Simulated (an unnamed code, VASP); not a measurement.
## One calculation of Eu, two programs

File POSCAR:

```
Eu
1.0
   -2.1973694276      2.1973694276      2.1973694276
    2.1973694276     -2.1973694276      2.1973694276
    2.1973694276      2.1973694276     -2.1973694276
Eu
1
Direct
    0.0000000000      0.0000000000      0.0000000000
```

File INCAR.step1:

```
SYSTEM = Eu
  PREC = Accurate
  ENCUT = 520
  ISMEAR = -1
  SIGMA = 0.05
  LREAL = .False.
  LASPH = .True.
  NELM = 150
  ISPIN = 2
  MAGMOM = 7.31
  LMAXMIX = 6
  NBANDS = 18
  GGA = PE
  ALGO = Normal
  EDIFF = 1E-4
  LWAVE = .True.
  LCHARG = .False.
```

The input INCAR.step2:

```
SYSTEM = Eu
  PREC = Accurate
  ENCUT = 520
  EDIFF = 1E-7
  ISMEAR = -1
  SIGMA = 0.05
  LREAL = .False.
  LASPH = .True.
  NELM = 150
  ALGO = Normal
  ISIF = 2
  LWAVE = .False.
  LCHARG = .False.
  ISPIN = 2
  MAGMOM = 7.31
  LORBIT = 11
  LMAXMIX = 6
  METAGGA = R2SCAN
  LMIXTAU = .True.
  NBANDS = 18
  ISTART = 1
```

Contents of KPOINTS:

```
regular mesh
0
Gamma
  13 13 13
  0 0 0
```

Input for the unnamed code:

```yaml
crystal:
  lattice:
    - [-2.1973694276, 2.1973694276, 2.1973694276]
    - [2.1973694276, -2.1973694276, 2.1973694276]
    - [2.1973694276, 2.1973694276, -2.1973694276]
  atoms:
    - { symbol: Eu, position: [0.0, 0.0, 0.0], spin: 7.31 }
hamiltonian:
  xc: r2scan
  pseudopotentials:
    kind: paw
    paw:
      Eu: "pseudopotentials/Eu.paw"
basis:
  ecutwfc: 500
  fft_grid_basis: typed
kpoints:
  mp_grid: { grid: [13, 13, 13], shift: [0, 0, 0] }
magnetization:
  spin_polarized: true
scf:
  occupations: { method: fermi_dirac, width: 0.05 }
output:
  stress: true
```

Alike in both runs: task single point; functional r2SCAN; k mesh 13 × 13 × 13; occupations fermi-dirac, width 0.05 eV; collinear spin.

|  | VASP | unnamed code |
| --- | --- | --- |
| version | VASP 6.6.1 | unnamed code |
| potentials or method | VASP PAW PBE potentials, release 64 (Eu) | plane waves (500 eV) with PAW, scalar-relativistic |
| plane-wave cutoff (eV) | 520 | 500 |
| valence electrons in the cell | 17 | 17 |

|  | VASP | unnamed code | unnamed code less VASP |
| --- | --- | --- | --- |
| pressure (GPa) | 0.2 | 0.5 | +0.38 |
| net moment per atom (μB) | 7.84 | 7.85 | +0.012 |
| size of the moment on the site where the two differ most (μB) | 6.73 | 7.30 | +0.574 |

VASP's potentials were made for PBE, not for r2SCAN. Site moments also hang on the region over which each program counts them. The unnamed code's warnings: given moment on shells, stability check not made.

Spin-orbit coupling is off throughout.
